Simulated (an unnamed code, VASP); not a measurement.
## One calculation of CsCl, two programs

```
Cs Cl
1.0
     0.00000    3.56755    3.56755
     3.56755    0.00000    3.56755
     3.56755    3.56755    0.00000
Cs Cl
1 1
Direct
  0.00000 0.00000 0.00000
  0.50000 0.50000 0.50000
```

Change from the starting cell: volume scaled by 1.05.

Alike in both runs: task single point; functional PBE; k mesh 6 × 6 × 6; occupations fermi-dirac, width 0.02 eV; no spin polarisation.

```csv
,VASP,unnamed code
version,VASP 6.6.1,unnamed code
potentials or method,"VASP PAW PBE potentials, release 64 (Cs_sv, Cl), cutoff 500 eV","all-electron LAPW, scalar-relativistic"
```

The unnamed code gave:

* gap on the k mesh at the Fermi level (eV): 4.77
* pressure (GPa): -0.3

**Question.** Estimate VASP's values.

**Answer.** gap on the k mesh at the Fermi level (eV): 4.76; pressure (GPa): -0.3.

The unnamed code ran all-electron here, and VASP with PAW potentials.

Neither program's run includes spin-orbit coupling.
